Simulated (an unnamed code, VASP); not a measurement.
# Zr2NbN3 in VASP and in the unnamed code

```
CELL_PARAMETERS angstrom
3.09921 0.00000 0.00000
0.00000 3.09921 0.00000
0.00000 0.00000 8.43148
ATOMIC_POSITIONS crystal
Zr 0.00000 0.50000 0.64589
Zr 0.50000 0.00000 0.35411
Nb 0.00000 0.00000 0.00000
N 0.50000 0.50000 0.00000
N 0.00000 0.50000 0.37736
N 0.50000 0.00000 0.62264
```

Change from the starting cell: species swapped into the Zr2CuSb3 type (P-4m2, No. 115).

Alike in both runs: functional PBE; k mesh 12 × 12 × 6; occupations gaussian, width 0.1 eV; no spin polarisation.

The unnamed code relaxed the structure, and its values are those at the end. VASP's run is a single point on that final structure, the one shown.

|  | VASP | unnamed code |
| --- | --- | --- |
| version | VASP 6.6.1 | unnamed code |
| potentials or method | VASP PAW PBE potentials, release 64 (Zr_sv, Nb_sv, N) | scalar-relativistic, plane waves, PAW |
| plane-wave cutoff (eV) | 520 | 420 |
| valence electrons in the cell | 52 | 52 |

```csv
,VASP,unnamed code,unnamed code less VASP
gap on the k mesh at the Fermi level (eV),none,none,-
pressure (GPa),0.0,0.0,-0.03
rms of the force components (eV/Å),0.007,0.001,-0.0063
```

A gap of «none» marks a metal or a gap that the smearing closes. The functional is the same, so the differences come from potentials, cutoffs and numerics.

How long it took:

|  | VASP | unnamed code |
| --- | --- | --- |
| wall time | not given | 5.2 min |
| run on | 1 core | 1 thread |
| processor | Intel Xeon 6975P-C (Granite Rapids) | Intel Xeon Platinum 8175M (Skylake/Cascade Lake) |
| launch command | `mpirun -np 1 vasp_std > vasp.out` | `dft run input.yaml --threads 1 --pin off --max-ram 2560MiB --backend cpu --events-out ev --progress --plain --runs-dir out` |

Each run was timed once on a host shared with other jobs, which can slow it. The unnamed code's time covers its whole relaxation, of 7 steps. The unnamed code was a development build. These times show the scale of the cost.
